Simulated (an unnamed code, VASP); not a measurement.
# Two plane-wave programs on ZnS

```
S Zn
1.0
     3.78763    0.00000    0.00000
     0.00000    3.78763    0.00000
     0.00000    0.00000   27.05217
S Zn
5 5
Direct
  0.00000 0.50000 0.27724
  0.50000 0.00000 0.37625
  0.00000 0.50000 0.47525
  0.50000 0.00000 0.57425
  0.00000 0.50000 0.67326
  0.50000 0.50000 0.32674
  0.00000 0.00000 0.42575
  0.50000 0.50000 0.52475
  0.00000 0.00000 0.62375
  0.50000 0.50000 0.72276
```

Alike in both runs: task relaxation of the atoms; functional PBEsol; k mesh 7 × 7 × 1; occupations gaussian, width 0.05 eV; no spin polarisation.

|  | VASP | unnamed code |
| --- | --- | --- |
| version | VASP 6.6.1 | unnamed code |
| potentials or method | VASP PAW PBE potentials, release 64 (S, Zn) | scalar-relativistic, plane waves, PAW |
| plane-wave cutoff (eV) | 520 | 420 |
| valence electrons in the cell | 90 | 90 |

```tsv
	VASP	unnamed code	unnamed code less VASP
gap on the k mesh at the Fermi level, each at its own relaxed structure (eV)	0.07	0.07	+0.004
```

VASP's potentials were made for PBE, not for PBEsol. The unnamed code's warnings: xc potential rough in thin density.

Run times:

|  | VASP | unnamed code |
| --- | --- | --- |
| wall time | not given | 199 s |
| run on | 4 cores (one MPI rank each) | 1 thread |
| processor | Intel Xeon Platinum 8488C (Sapphire Rapids) | Intel Xeon Platinum 8259CL (Skylake/Cascade Lake) |
| launch command | `mpirun -np 4 vasp_std > vasp.out` | `dft run input.yaml --threads 1 --pin off --max-ram 2560MiB --backend cpu --events-out ev --progress --plain --runs-dir out` |

Each time is that of a single run on a shared host, so it is rough. The unnamed code's time covers its whole relaxation, of 5 steps. The unnamed code was a development build.
